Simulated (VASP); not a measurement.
# Ho4S (Pm-3m) in VASP: further runs, part 2 of 2

VASP 6.6.1.

**3. Relaxation of cell and atoms, PBE**

This run uses another cell than the first one, of 29.63 Å³/atom.

INCAR

```
SYSTEM = Ho4S
PREC = Accurate
ENCUT = 500
EDIFF = 1E-7
ISMEAR = 0
SIGMA = 0.2
LREAL = .FALSE.
LASPH = .TRUE.
NELM = 200
ALGO = Normal
ISIF = 3
LWAVE = .FALSE.
LCHARG = .FALSE.
GGA = PE
IBRION = 2
NSW = 36
EDIFFG = -0.08
GGA_COMPAT = .FALSE.
NELMIN = 4
LMAXMIX = 6
```

KPOINTS

```
Automatic mesh
0
G
  3 3 3
  0 0 0
```

POSCAR

```
Ho4S
1.0
    5.2914381700      0.0000000000      0.0000000000
    0.0000000000      5.2914381700      0.0000000000
    0.0000000000      0.0000000000      5.2914381700
Ho S
4 1
Direct
    0.0000000000      0.5000000000      0.5000000000
    0.5000000000      0.0000000000      0.5000000000
    0.5000000000      0.5000000000      0.0000000000
    0.5000000000      0.5000000000      0.5000000000
    0.0000000000      0.0000000000      0.0000000000
```

Potentials or basis: VASP PAW PBE potentials, release 64 (Ho_3, S), 4f in core.

Command:

```
$ cat potpaw_PBE.64/Ho_3/POTCAR potpaw_PBE.64/S/POTCAR > POTCAR
$ mpirun -np 1 vasp_std > vasp.out
```

It took 59 s on 1 thread of Intel Xeon Platinum 8175M at 2.50GHz (Skylake/Cascade Lake), shared host; peak memory 0.25 GiB.

It converged, with:

* Free energy: -17.8727 eV
* Relaxed volume: 33.15 Å³/atom
* Relaxed cell: a = 5.493 Å, b = 5.493 Å, c = 5.493 Å, α = 90.00°, β = 90.00°, γ = 90.00°
* Space group after relaxing (to 0.1 Å): Pm-3m (No. 221)
* Energy gained by relaxing: 46.9 meV/atom
* Ionic steps: 2
* Pressure after relaxing: 0.3 GPa
* Band gap on the k mesh: zero (bands 21 and 22 overlap by 1.52 eV)

The path:
```tsv
step	energy change (eV)	largest force (eV/Å)	pressure (GPa)	volume (Å³)
1	0.0000	0.0000	4.28	148.16
2	-0.2343	0.0000	0.31	165.77
```

Final structure:
```
CELL_PARAMETERS angstrom
5.49338 0.00000 0.00000
0.00000 5.49338 0.00000
0.00000 0.00000 5.49338
ATOMIC_POSITIONS crystal
Ho 0.00000 0.50000 0.50000
Ho 0.50000 0.00000 0.50000
Ho 0.50000 0.50000 0.00000
Ho 0.50000 0.50000 0.50000
S 0.00000 0.00000 0.00000
```

Levels at points of the mesh, in eV from the Fermi level:
```
           k point  band 17  band 18  band 19  band 20  band 21  band 22  band 23  band 24  band 25
(0.00, 0.00, 0.00)    -2.08    -1.88    -1.88    -1.88    -1.14    -1.14     0.03     0.12     0.12
```

Caveat: the k points lie up to 0.38 Å⁻¹ apart in the final cell, too coarse for converged energies and pressures of a metal; the highest band is partly filled, so the run has too few bands; spin-orbit coupling is left out, which moves the levels of the heavy elements; the 4f electrons are frozen in the core, so they carry no moment and show no levels; the run has no spin polarisation. With open d or f shells a metallic result of PBE can be an artefact of self-interaction; +U or a hybrid may open a gap.

**4. Single point, PBE**

This run uses another cell than the first one, of 28.96 Å³/atom.

INCAR

```
ALGO = Normal ; EDIFF = 1E-6
ENCUT = 500 ; GGA = PE
GGA_COMPAT = F ; ISIF = 2
ISMEAR = 0 ; LASPH = T
LCHARG = F ; LMAXMIX = 6
LREAL = F ; LWAVE = F
NBANDS = 29 ; NELM = 200
PREC = Accurate ; SIGMA = 0.1
```

KPOINTS

```
k-points
0
Gamma
  4 4 4
```

POSCAR

```
Ho4S
1.0
    5.2512257040      0.0000000000      0.0000000000
    0.0000000000      5.2512257040      0.0000000000
    0.0000000000      0.0000000000      5.2512257040
Ho S
4 1
Direct
    0.5000000000      0.0000000000      0.5000000000
    0.5000000000      0.5000000000      0.0000000000
    0.0000000000      0.5000000000      0.5000000000
    0.0000000000      0.0000000000      0.0000000000
    0.5000000000      0.5000000000      0.5000000000
```

Potentials or basis: VASP PAW PBE potentials, release 64 (Ho_3, S), 4f in core.

Command:

```
$ cat potpaw_PBE.64/Ho_3/POTCAR potpaw_PBE.64/S/POTCAR > POTCAR
$ mpirun -np 1 vasp_std > vasp.out
```

OUTCAR:

```text
EDIFF = 1E-6
   ENCUT = 500
   GGA = PE
   ISIF = 2
   ISMEAR = 0
   LASPH = T
   LREAL = F
   NELM = 200
   PREC = Accurate

 ion  position               nearest neighbor table
   1  0.500  0.000  0.500-   5 2.63   5 2.63   4 3.71   2 3.71   2 3.71   4 3.71   2 3.71   3 3.71
                             3 3.71   2 3.71   3 3.71   4 3.71   4 3.71   3 3.71
   2  0.500  0.500  0.000-   5 2.63   5 2.63   4 3.71   1 3.71   1 3.71   3 3.71   3 3.71   1 3.71
                             4 3.71   1 3.71   3 3.71   4 3.71   3 3.71   4 3.71
   3  0.000  0.500  0.500-   5 2.63   5 2.63   4 3.71   1 3.71   2 3.71   4 3.71   1 3.71   4 3.71
                             4 3.71   1 3.71   2 3.71   2 3.71   2 3.71   1 3.71
   4  0.000  0.000  0.000-   1 3.71   2 3.71   3 3.71   1 3.71   3 3.71   2 3.71   3 3.71   3 3.71
                             1 3.71   2 3.71   1 3.71   2 3.71
   5  0.500  0.500  0.500-   1 2.63   2 2.63   3 2.63   2 2.63   1 2.63   3 2.63

  LATTYP: Found a simple cubic cell.
 ALAT       =     5.2512257040

  Lattice vectors:

 A1 = (   5.2512257040,   0.0000000000,   0.0000000000)
 A2 = (   0.0000000000,   5.2512257040,   0.0000000000)
 A3 = (   0.0000000000,   0.0000000000,   5.2512257040)

Analysis of symmetry for initial positions (statically):
=====================================================================
 Subroutine PRICEL returns:
 Original cell was already a primitive cell.

 Routine SETGRP: Setting up the symmetry group for a
 simple cubic supercell.

 Subroutine GETGRP returns: Found 48 space group operations
 (whereof 48 operations were pure point group operations)
 out of a pool of 48 trial point group operations.

The static configuration has the point symmetry O_h .

Analysis of symmetry for dynamics (positions and initial velocities):
=====================================================================
 Subroutine PRICEL returns:
 Original cell was already a primitive cell.

 Routine SETGRP: Setting up the symmetry group for a
 simple cubic supercell.

[... 117 lines left out ...]
  Fermi-wavevector in a.u.,A,eV,Ry     =   1.083670  2.047840 15.977889  1.174342
  Thomas-Fermi vector in A             =   2.219742
   LORBIT       =      0    0 simple, 1 ext, 2 COOP (PROOUT), +10 PAW based schemes
   GGA     = PE    functional components
   LHFCALC =     F    Hartree Fock is set to
   AEXX    =    0.0000 exact exchange contribution
   IVDW    =     0    specifies the selected vdW correction
   LEPSILON=     F    determine dielectric tensor
   LRPA    =     F    only Hartree local field effects (RPA)
 non-spin polarized calculation
 Gauss-broadening in eV      SIGMA  =   0.10
  energy-cutoff  :      500.00
  volume of cell :      144.80
 maximum number of plane-waves:      3743
 NGX is ok and might be reduce to    40
   NGX = 19   NGY = 19   NGZ = 19

 number of electron      42.0000004 magnetization

 Free energy of the ion-electron system (eV)
  ---------------------------------------------------
  ext. energy  EPLUGINS =         0.00000000
  ---------------------------------------------------
  free energy    TOTEN  =       -25.38701979 eV

  energy without entropy =      -25.35218422  energy(sigma->0) =      -25.36960201

 E-fermi :   3.3614     XC(G=0):  -9.7765

 val. band max:        3.3506982271   @ k =   0.5000   0.0000   0.0000
 cond. band min:       3.3843460442   @ k =   0.5000   0.2500   0.0000
 fundamental gap:      0.0336478172
 Fermi energy:         3.3614220500

 k-point     1 :       0.0000    0.0000    0.0000
  band No.  band energies     occupation
      1     -21.0797      2.00000
      2     -21.0797      2.00000
      3     -21.0797      2.00000
      4     -20.7190      2.00000
      5     -20.7190      2.00000
      6     -20.7190      2.00000
[... 309 lines left out ...]
     28       5.1386      0.00000
     29       7.7973      0.00000

------------------------ aborting loop because EDIFF is reached ----------------------------------------

  FORCE on cell =-STRESS in cart. coord.  units (eV):
  Direction    XX          YY          ZZ          XY          YZ          ZX
  --------------------------------------------------------------------------------------
  -------------------------------------------------------------------------------------
  Total        0.3943610      0.3943610      0.3943610     -0.0000000     -0.0000000     -0.0000000
  in kB        4.3633740      4.3633740      4.3633740     -0.0000000     -0.0000000     -0.0000000
  external PRESSURE =       4.3633740 kB  Pullay stress =       0.0000000 kB

 VOLUME and BASIS-vectors are now :
 -----------------------------------------------------------------------------
  energy-cutoff  :      500.00
  volume of cell :      144.80
      direct lattice vectors                 reciprocal lattice vectors
     5.251225704  0.000000000  0.000000000     0.190431731  0.000000000  0.000000000
     0.000000000  5.251225704  0.000000000     0.000000000  0.190431731  0.000000000
     0.000000000  0.000000000  5.251225704     0.000000000  0.000000000  0.190431731

 POSITION                                       TOTAL-FORCE (eV/Angst)
 -----------------------------------------------------------------------------------
      2.62561      0.00000      2.62561         0.000000      0.000000      0.000000
      2.62561      2.62561      0.00000         0.000000      0.000000      0.000000
      0.00000      2.62561      2.62561         0.000000      0.000000      0.000000
      0.00000      0.00000      0.00000         0.000000      0.000000      0.000000
      2.62561      2.62561      2.62561         0.000000      0.000000      0.000000
 -----------------------------------------------------------------------------------
    total drift:                               -0.000000     -0.000000     -0.000000

  FREE ENERGIE OF THE ION-ELECTRON SYSTEM (eV)
  ---------------------------------------------------
  free  energy   TOTEN  =       -25.3870197933 eV

  energy  without entropy=      -25.3521842181  energy(sigma->0) =      -25.36960201
```

Wall time 43 s (1 thread of Intel Xeon Platinum 8175M at 2.50GHz (Skylake/Cascade Lake), shared host); peak memory 0.24 GiB.

Results:

```
Free energy            : -25.3870 eV
Pressure               : 0.4 GPa
Band gap on the k mesh : zero (bands 21 and 22 overlap by 1.43 eV)
```

Levels at points of the mesh, in eV from the Fermi level:
```tsv
k point	band 19	band 20	band 21	band 22	band 23	band 24
(0.00, 0.00, 0.00)	-1.51	-1.03	-1.03	-1.03	1.59	1.59
(0.50, 0.00, 0.00)	-0.50	-0.34	-0.01	-0.01	0.37	1.39
(0.50, 0.50, 0.00)	-0.80	-0.62	0.06	0.06	0.50	0.77
(0.50, 0.50, 0.50)	-0.59	-0.59	0.40	0.40	0.40	1.72
```

Caveat: spin-orbit coupling is left out, which moves the levels of the heavy elements; the 4f electrons are frozen in the core, so they carry no moment and show no levels; the run has no spin polarisation. Spin polarisation is off, so any magnetic state and its effect on volume and gap are missing.

**5. Overview**

```csv
task,cell,k mesh,smearing,gap on the mesh (eV),pressure (GPa)
single point,"a = 5.439 Å, 5 atoms, atomic positions A",3 × 3 × 3,gaussian 0.2 eV,none,1.2
relaxation of cell and atoms,"relaxed from a = 5.291 Å, 5 atoms, atomic positions A",3 × 3 × 3,gaussian 0.2 eV,none,0.3
single point,"a = 5.251 Å, 5 atoms, atomic positions B",4 × 4 × 4,gaussian 0.1 eV,none,0.4
```

Alike in all rows: level PBE; potentials or basis VASP PAW PBE potentials, release 64 (Ho_3, S), 4f in core; no spin polarisation; cutoff (eV) 500.

Caveats: some runs use coarse meshes; spin-orbit coupling is left out, which moves the levels of the heavy elements; the 4f electrons are frozen in the core, so they carry no moment and show no levels; the run has no spin polarisation; the highest band is partly filled, so the run has too few bands (at least some runs).

Total energies depend on the potentials used, so only differences within one code and one set of settings carry meaning.

The gap in the log of VASP goes by the Fermi energy; the results here count the filled bands.